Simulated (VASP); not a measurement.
# ZrH4 (P-6m2) in VASP: a series of runs

The runs below take ZrH4 through single point, with PBE.

Program: VASP 6.6.1. These are calculated values, not measurements. Logs are shortened: lines on timing, memory, paths and dates and some standing lists are left out, and cuts for length are marked.

## 1. The cell of the first run

It takes space group P-6m2 (No. 187, hexagonal). The conventional cell has a = 3.347 Å, b = 3.347 Å, c = 4.121 Å, α = 90.00°, β = 90.00°, γ = 120.00°. Within 2.6 Å of Zr (site symmetry -6m2) lie 11 H at 1.93 to 2.16 Å. Within 2.6 Å of H (site symmetry 3m) lie 8 H at 1.94 to 2.22 Å and 3 Zr at 2.16 Å. H (site symmetry -6m2) has 2 Zr at 2.06 Å and 6 H at 2.22 Å within 2.7 Å. Within 2.6 Å of H (site symmetry -6m2) lie 3 Zr at 1.93 Å and 6 H at 2.16 Å.

The cell was generated, and may not be a known phase.

## 2. Single point, PBE

INCAR

```
ALGO = Normal ; EDIFF = 1E-6
ENCUT = 500 ; GGA = PE
GGA_COMPAT = F ; ISIF = 2
ISMEAR = 0 ; LASPH = T
LCHARG = F ; LREAL = F
LWAVE = F ; NBANDS = 16
NELM = 120 ; PREC = Accurate
SIGMA = 0.1
```

KPOINTS

```
k-points
0
Gamma
  6 6 4
```

POSCAR

```
ZrH4
1.0
    3.3472104517      0.0000000000      0.0000000000
   -1.6736052258      2.8987692830      0.0000000000
    0.0000000000      0.0000000000      4.1213407193
Zr H
1 4
Direct
    0.0000000000      0.0000000000      0.5000000000
    0.3333333333      0.6666666667      0.7347820130
    0.3333333333      0.6666666667      0.2652179870
    0.0000000000      0.0000000000      0.0000000000
    0.6666666667      0.3333333333      0.5000000000
```

Potentials or basis: VASP PAW PBE potentials, release 64 (Zr_sv, H).

Launch:

```sh
cat potpaw_PBE.64/Zr_sv/POTCAR potpaw_PBE.64/H/POTCAR > POTCAR
mpirun -np 1 vasp_std > vasp.out
```

OUTCAR:

```text
EDIFF = 1E-6
   ENCUT = 500
   GGA = PE
   ISIF = 2
   ISMEAR = 0
   LASPH = T
   LREAL = F
   NELM = 120
   PREC = Accurate

 ion  position               nearest neighbor table
   1  0.000  0.000  0.500-   5 1.93   5 1.93   5 1.93   4 2.06   4 2.06   2 2.16   3 2.16   2 2.16
                             3 2.16   2 2.16   3 2.16
   2  0.333  0.667  0.735-   1 2.16   1 2.16   1 2.16
   3  0.333  0.667  0.265-   1 2.16   1 2.16   1 2.16
   4  0.000  0.000  0.000-   1 2.06   1 2.06
   5  0.667  0.333  0.500-   1 1.93   1 1.93   1 1.93

  LATTYP: Found a hexagonal cell.
 ALAT       =     3.3472104517
 C/A-ratio  =     1.2312762459

  Lattice vectors:

 A1 = (   3.3472104517,   0.0000000000,   0.0000000000)
 A2 = (  -1.6736052258,   2.8987692830,   0.0000000000)
 A3 = (   0.0000000000,   0.0000000000,   4.1213407193)

Analysis of symmetry for initial positions (statically):
=====================================================================
 Subroutine PRICEL returns:
 Original cell was already a primitive cell.

 Routine SETGRP: Setting up the symmetry group for a
 hexagonal supercell.

 Subroutine GETGRP returns: Found 12 space group operations
 (whereof 12 operations were pure point group operations)
 out of a pool of 24 trial point group operations.

The static configuration has the point symmetry D_3h.

Analysis of symmetry for dynamics (positions and initial velocities):
=====================================================================
 Subroutine PRICEL returns:
 Original cell was already a primitive cell.

 Routine SETGRP: Setting up the symmetry group for a
 hexagonal supercell.

 Subroutine GETGRP returns: Found 12 space group operations
 (whereof 12 operations were pure point group operations)
 out of a pool of 24 trial point group operations.

The dynamic configuration has the point symmetry D_3h.

 Subroutine INISYM returns: Found 12 space group operations
 (whereof 12 operations are pure point group operations),
 and found     1 'primitive' translations

----------------------------------------------------------------------------------------

                                     Primitive cell

  volume of cell :      39.9885

  direct lattice vectors                    reciprocal lattice vectors
     3.347210452  0.000000000  0.000000000     0.298756237  0.172486994  0.000000000
    -1.673605226  2.898769283  0.000000000     0.000000000  0.344973988  0.000000000
     0.000000000  0.000000000  4.121340719     0.000000000  0.000000000  0.242639488

  length of vectors
     3.347210452  3.347210452  4.121340719     0.344973988  0.344973988  0.242639488

  position of ions in fractional coordinates (direct lattice)
     0.000000000  0.000000000  0.500000000
     0.333333333  0.666666667  0.734782013
     0.333333333  0.666666667  0.265217987
     0.000000000  0.000000000  0.000000000
     0.666666667  0.333333333  0.500000000

  ion indices of the primitive-cell ions
   primitive index   ion index
                 1           1
                 2           2
                 3           3
                 4           4
                 5           5

----------------------------------------------------------------------------------------

 KPOINTS: k-points

Automatic generation of k-mesh.
 Grid dimensions read from file:
 generate k-points for:    6    6    4

 Generating k-lattice:

  Cartesian coordinates                     Fractional coordinates (reciprocal lattice)
     0.049792706  0.028747832  0.000000000     0.166666667  0.000000000  0.000000000
     0.000000000  0.057495665  0.000000000     0.000000000  0.166666667  0.000000000
     0.000000000  0.000000000  0.060659872     0.000000000  0.000000000  0.250000000

  Length of vectors
     0.057495665  0.057495665  0.060659872

  Shift w.r.t. Gamma in fractional coordinates (k-lattice)
     0.000000000  0.000000000  0.000000000

 Subroutine IBZKPT returns following result:
 ===========================================

 Found     21 irreducible k-points:

 Following reciprocal coordinates:
            Coordinates               Weight
  0.000000  0.000000  0.000000      1.000000
  0.166667 -0.000000  0.000000      6.000000
  0.333333 -0.000000  0.000000      6.000000
  0.500000  0.000000  0.000000      3.000000
  0.166667  0.166667  0.000000      6.000000
  0.333333  0.166667  0.000000     12.000000
[... 13 lines left out ...]
  0.333333  0.166667  0.500000     12.000000
  0.333333  0.333333  0.500000      2.000000
   k-points           NKPTS =     21   k-points in BZ     NKDIM =     21   number of bands    NBANDS=     16
   number of dos      NEDOS =    301   number of ions     NIONS =      5
   total plane-waves  NPLWV =  17280
   dimension x,y,z NGX =    24 NGY =   24 NGZ =   30
   dimension x,y,z NGXF=    48 NGYF=   48 NGZF=   60
   ions per type =               1   4
   NGX,Y,Z   is equivalent  to a cutoff of  11.92, 11.92, 12.10 a.u.
   NGXF,Y,Z  is equivalent  to a cutoff of  23.84, 23.84, 24.20 a.u.
 SYSTEM =  unknown system
   PREC   = accura    normal or accurate (medium, high low for compatibility)
   ISTART =      0    job   : 0-new  1-cont  2-samecut
   ICHARG =      2    charge: 1-file 2-atom 10-const
   ISPIN  =      1    spin polarized calculation?
   LNONCOLLINEAR =      F non collinear calculations
   LSORBIT =      F    spin-orbit coupling
   LASPH  =      T    aspherical Exc in radial PAW
   ENCUT  =  500.0 eV  36.75 Ry    6.06 a.u.   6.10  6.10  7.51*2*pi/ulx,y,z
   NELM   =    120;   NELMIN=  2; NELMDL= -5     # of ELM steps
   EDIFF  = 0.1E-05   stopping-criterion for ELM
   LREAL  =      F    real-space projection
   EDIFFG = 0.1E-04   stopping-criterion for IOM
   NSW    =      0    number of steps for IOM
   IBRION =     -1    ionic relax: 0-MD 1-quasi-New 2-CG
   NFREE  =      0    steps in history (QN), initial steepest desc. (CG)
   ISIF   =      2    stress and relaxation
   ISYM   =      2    0-nonsym 1-usesym 2-fastsym
   POTIM  = 0.5000    time-step for ionic-motion
   TEBEG  =    0.0;   TEEND  =   0.0 temperature during run
   PSTRESS=    0.0 pullay stress
   NELECT =      16.0000    total number of electrons
   NUPDOWN=      -1.0000    fix difference up-down
   EMIN   =  10.00;   EMAX   =-10.00  energy-range for DOS
   EFERMI =   0.00;   METHOD = LEGACY
   ISMEAR =     0;   SIGMA  =   0.10  broadening in eV -4-tet -1-fermi 0-gaus
   EFERMI_NEDOS =   21; number of points for ismear=-14 and -15
   IALGO  =     38    algorithm
   IMIX   =      4    mixing-type and parameters
     AMIX     =   0.40;   BMIX     =  1.00
     AMIX_MAG =   1.60;   BMIX_MAG =  1.00
  volume/ion in A,a.u.               =       8.00        53.97
  Fermi-wavevector in a.u.,A,eV,Ry     =   1.206340  2.279652 19.799966  1.455256
  Thomas-Fermi vector in A             =   2.342010
   LORBIT       =      0    0 simple, 1 ext, 2 COOP (PROOUT), +10 PAW based schemes
   GGA     = PE    functional components
   LHFCALC =     F    Hartree Fock is set to
   AEXX    =    0.0000 exact exchange contribution
   IVDW    =     0    specifies the selected vdW correction
   LEPSILON=     F    determine dielectric tensor
   LRPA    =     F    only Hartree local field effects (RPA)
 non-spin polarized calculation
 Gauss-broadening in eV      SIGMA  =   0.10
  energy-cutoff  :      500.00
  volume of cell :       39.99
 maximum number of plane-waves:      1036
   NGX = 13   NGY = 13   NGZ = 15

 number of electron      15.9999996 magnetization

 Free energy of the ion-electron system (eV)
  ---------------------------------------------------
  ext. energy  EPLUGINS =         0.00000000
  ---------------------------------------------------
  free energy    TOTEN  =       -23.02808074 eV

  energy without entropy =      -23.02515809  energy(sigma->0) =      -23.02661942

 E-fermi :   5.0620     XC(G=0): -10.0912

 val. band max:        5.0619058495   @ k =   0.0000   0.0000   0.2500
 cond. band min:       5.1020322203   @ k =   0.0000   0.0000   0.5000
 fundamental gap:      0.0401263708
 Fermi energy:         5.0620154129

 k-point     1 :       0.0000    0.0000    0.0000
  band No.  band energies     occupation
      1     -44.3181      2.00000
      2     -22.2669      2.00000
      3     -22.1153      2.00000
      4     -22.1153      2.00000
      5      -4.3506      2.00000
      6      -0.0951      2.00000
[... 8 lines left out ...]
     15      17.5163      0.00000
     16      18.0653      0.00000

 k-point     2 :       0.1667   -0.0000    0.0000
  band No.  band energies     occupation
      1     -44.3020      2.00000
      2     -22.2788      2.00000
      3     -22.2458      2.00000
      4     -22.1474      2.00000
      5      -3.7021      2.00000
      6       0.0874      2.00000
[... 8 lines left out ...]
     15      16.0195      0.00000
     16      16.6651      0.00000

 k-point     3 :       0.3333   -0.0000    0.0000
  band No.  band energies     occupation
      1     -44.2694      2.00000
      2     -22.5913      2.00000
      3     -22.2107      2.00000
      4     -22.2034      2.00000
      5      -2.2403      2.00000
      6       0.0240      2.00000
[... 8 lines left out ...]
     15      14.4967      0.00000
     16      15.7011      0.00000

 k-point     4 :       0.5000    0.0000    0.0000
  band No.  band energies     occupation
      1     -44.2531      2.00000
      2     -22.7410      2.00000
      3     -22.2419      2.00000
      4     -22.1821      2.00000
      5      -1.5139      2.00000
      6       0.0477      2.00000
[... 8 lines left out ...]
     15      14.3276      0.00000
     16      16.6363      0.00000
[... 267 lines left out ...]
 k-point    19 :       0.1667    0.1667    0.5000
  band No.  band energies     occupation
      1     -44.2753      2.00000
      2     -22.4795      2.00000
      3     -22.2800      2.00000
      4     -22.2250      2.00000
      5      -1.7100      2.00000
      6      -0.0111      2.00000
[... 8 lines left out ...]
     15      15.0981      0.00000
     16      17.4797      0.00000

 k-point    20 :       0.3333    0.1667    0.5000
  band No.  band energies     occupation
      1     -44.2509      2.00000
      2     -22.6552      2.00000
      3     -22.3261      2.00000
      4     -22.2448      2.00000
      5      -0.6466      2.00000
      6       0.4910      2.00000
[... 8 lines left out ...]
     15      13.8356      0.00000
     16      17.5916      0.00000

 k-point    21 :       0.3333    0.3333    0.5000
  band No.  band energies     occupation
      1     -44.2427      2.00000
      2     -22.5617      2.00000
      3     -22.5164      2.00000
      4     -22.2331      2.00000
      5      -0.0864      2.00000
      6       0.3659      2.00000
[... 8 lines left out ...]
     15      14.1475      0.00000
     16      18.7519      0.00000

------------------------ aborting loop because EDIFF is reached ----------------------------------------

  FORCE on cell =-STRESS in cart. coord.  units (eV):
  Direction    XX          YY          ZZ          XY          YZ          ZX
  --------------------------------------------------------------------------------------
  -------------------------------------------------------------------------------------
  Total        0.0827646      0.0827646      0.0063236      0.0000000      0.0000000      0.0000000
  in kB        3.3160401      3.3160401      0.2533625      0.0000000      0.0000000      0.0000000
  external PRESSURE =       2.2951476 kB  Pullay stress =       0.0000000 kB

 VOLUME and BASIS-vectors are now :
 -----------------------------------------------------------------------------
  energy-cutoff  :      500.00
  volume of cell :       39.99
      direct lattice vectors                 reciprocal lattice vectors
     3.347210452  0.000000000  0.000000000     0.298756237  0.172486994  0.000000000
    -1.673605226  2.898769283  0.000000000     0.000000000  0.344973988  0.000000000
     0.000000000  0.000000000  4.121340719     0.000000000  0.000000000  0.242639488

 POSITION                                       TOTAL-FORCE (eV/Angst)
 -----------------------------------------------------------------------------------
      0.00000      0.00000      2.06067        -0.000000      0.000000      0.000000
     -0.00000      1.93251      3.02829         0.000000     -0.000000     -0.088373
     -0.00000      1.93251      1.09305         0.000000     -0.000000      0.088373
      0.00000      0.00000      0.00000         0.000000     -0.000000      0.000000
      1.67361      0.96626      2.06067         0.000000     -0.000000      0.000000
 -----------------------------------------------------------------------------------
    total drift:                               -0.000000      0.000000      0.000000

  FREE ENERGIE OF THE ION-ELECTRON SYSTEM (eV)
  ---------------------------------------------------
  free  energy   TOTEN  =       -23.0280807439 eV

  energy  without entropy=      -23.0251580900  energy(sigma->0) =      -23.02661942
```

Wall time 12 s (1 thread of Intel Xeon (Emerald Rapids), shared host); peak memory 0.15 GiB.

What came out:

```
Free energy            : -23.0281 eV
Pressure               : 0.2 GPa
Largest force          : 0.088 eV/Å
Band gap on the k mesh : zero (bands 8 and 9 overlap by 1.02 eV)
```

Forces in eV/Å, atoms in the order of the input:
```
Zr   0.000  0.000  0.000
H    0.000  0.000 -0.088
H    0.000  0.000  0.088
H    0.000  0.000  0.000
H    0.000  0.000  0.000
```

Stress tensor (GPa, compression positive):
```
0.33 0.00 0.00
0.00 0.33 0.00
0.00 0.00 0.03
```

Levels at points of the mesh, in eV from the Fermi level:
| k point | band 4 | band 5 | band 6 | band 7 | band 8 | band 9 | band 10 | band 11 | band 12 | band 13 |
| --- | --- | --- | --- | --- | --- | --- | --- | --- | --- | --- |
| (0.00, 0.00, 0.00) | -27.18 | -9.41 | -5.16 | -1.08 | -0.04 | -0.04 | 0.28 | 2.87 | 2.87 | 9.20 |
| (0.50, 0.00, 0.00) | -27.24 | -6.58 | -5.01 | -3.94 | -2.83 | 2.17 | 3.73 | 4.44 | 5.29 | 5.47 |
| (0.00, 0.00, 0.50) | -27.18 | -8.62 | -5.57 | -0.68 | 0.04 | 0.04 | 1.84 | 2.45 | 2.45 | 2.62 |
| (0.50, 0.00, 0.50) | -27.30 | -6.14 | -4.60 | -4.12 | -2.06 | 1.55 | 2.35 | 3.75 | 3.80 | 6.67 |

Caveat: the k points lie up to 0.38 Å⁻¹ apart, too coarse for converged energies and pressures of a metal.

## 3. Single point, PBE

This run uses another cell than the first one, of 8.71 Å³/atom.

INCAR

```
ALGO = Normal
EDIFF = 1E-6
ENCUT = 500
GGA = PE
GGA_COMPAT = F
ISIF = 2
ISMEAR = 0
LASPH = T
LCHARG = T
LELF = T
LREAL = F
LVHAR = T
LWAVE = F
NBANDS = 16
NELM = 120
PREC = Accurate
SIGMA = 0.15
```

KPOINTS

```
k-points
0
Gamma
  4 4 3
```

POSCAR

```
ZrH4
1.0
    4.0097371308      0.0000000000      0.0000000000
   -2.0048685654      3.4725342178      0.0000000000
    0.0000000000      0.0000000000      3.1292604759
Zr H
1 4
Direct
    0.3333333333      0.6666666667      0.0000000000
    0.8344978502      0.6689920337      0.0000000000
    0.3310079663      1.1655058165      0.0000000000
   -0.1655058165      0.1655021498      0.0000000000
    0.6666666667      0.3333333333      0.0000000000
```

Potentials or basis: VASP PAW PBE potentials, release 64 (Zr_sv, H).

Launch:

```sh
cat potpaw_PBE.64/Zr_sv/POTCAR potpaw_PBE.64/H/POTCAR > POTCAR
mpirun -np 1 vasp_std > vasp.out
```

Run time: 4.3 s. Hardware: 1 thread of Intel Xeon (Emerald Rapids), shared host; peak memory 0.15 GiB.

The run converged. Its results:

```yaml
Free_energy: -20.3872 eV
Pressure: -0.3 GPa
Band_gap_on_the_k_mesh: 0.49 eV (least direct gap 0.84 eV)
```

Stress tensor (GPa, compression positive):
```
-0.26  0.00  0.00
 0.00 -0.26  0.00
 0.00  0.00 -0.48
```

Levels at points of the mesh, in eV from the valence-band top:
| k point | band 6 | band 7 | band 8 | band 9 | band 10 | band 11 |
| --- | --- | --- | --- | --- | --- | --- |
| (0.00, 0.00, 0.00) | -3.63 | -3.63 | -1.66 | 1.69 | 3.53 | 3.53 |
| (0.50, 0.00, 0.00) | -5.53 | -1.23 | -0.92 | 1.95 | 2.12 | 2.66 |

Caveat: the k points lie up to 0.67 Å⁻¹ apart. A k mesh can miss the band edges.

The gap in the log of VASP goes by the Fermi energy; the results here count the filled bands.